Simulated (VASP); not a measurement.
Set up this calculation in VASP 6.6.1, as the native input.

```
Task                               : single point
Functional                         : HSE06
Potentials or basis                : VASP PAW PBE potentials, release 64 (Pb_d, Se)
Cutoff                             : 520 eV
k mesh                             : 4 × 4 × 4
Occupations                        : fermi-dirac, width 0.05 eV
Spin                               : no spin polarisation
Dipole correction                  : no
Grid for exact exchange (PRECFOCK) : Normal
Further INCAR settings             : ALGO = Normal; EDIFF = 1e-06; NBANDS = 17
Share of exact exchange            : 0.25
Screening parameter                : 0.2079 1/Å
```

The system is PbSe.

```
CELL_PARAMETERS angstrom
0.00000 3.42320 3.42320
3.42320 0.00000 3.42320
3.42320 3.42320 0.00000
ATOMIC_POSITIONS crystal
Pb 0.00000 0.00000 0.00000
Se 0.25000 0.25000 0.25000
```

The input as run:

POSCAR

```
PbSe
1.0
    0.0000000000      3.4232041310      3.4232041310
    3.4232041310      0.0000000000      3.4232041310
    3.4232041310      3.4232041310      0.0000000000
Pb Se
1 1
Direct
    0.0000000000      0.0000000000      0.0000000000
    0.2500000000      0.2500000000      0.2500000000
```

INCAR.step1

```
PREC = Accurate
ENCUT = 520
EDIFF = 1E-5
ISMEAR = -1
SIGMA = 0.05
LREAL = F
LASPH = T
NELM = 80
ALGO = Normal
ISIF = 2
LWAVE = T
LCHARG = F
NBANDS = 17
GGA = PE
```

INCAR.step2

```
PREC = Accurate
ENCUT = 520
EDIFF = 1E-6
ISMEAR = -1
SIGMA = 0.05
LREAL = F
LASPH = T
NELM = 80
ALGO = Normal
ISIF = 2
LWAVE = F
LCHARG = F
GGA = PE
LHFCALC = T
HFSCREEN = 0.2079
PRECFOCK = Normal
NBANDS = 17
ISTART = 1
```

KPOINTS

```
regular mesh
0
Gamma
  4 4 4
```

Potentials or basis: VASP PAW PBE potentials, release 64 (Pb_d, Se).

The run is started by

```console
$ cat potpaw_PBE.64/Pb_d/POTCAR potpaw_PBE.64/Se/POTCAR > POTCAR
$ cp INCAR.step1 INCAR
$ mpirun -np 1 vasp_std > vasp.out
$ cp INCAR.step2 INCAR
$ mpirun -np 1 vasp_std > vasp.out
```

Results of the run:

| Item | Value |
| --- | --- |
| Pressure | 0.0 GPa |
| Band gap on the k mesh | 1.07 eV (least direct gap 1.66 eV) |

Caveat: the structure was generated, so it needn't be the stable form of PbSe; the PAW data sets were made with another functional, which shifts forces and pressure a little; spin-orbit coupling is left out, which moves the levels of the heavy elements.

It took 14 min on 1 thread of Intel(R) Xeon(R) Platinum 8375C CPU @ 2.90GHz (Ice Lake) (shared host), peak memory 0.33 GiB.
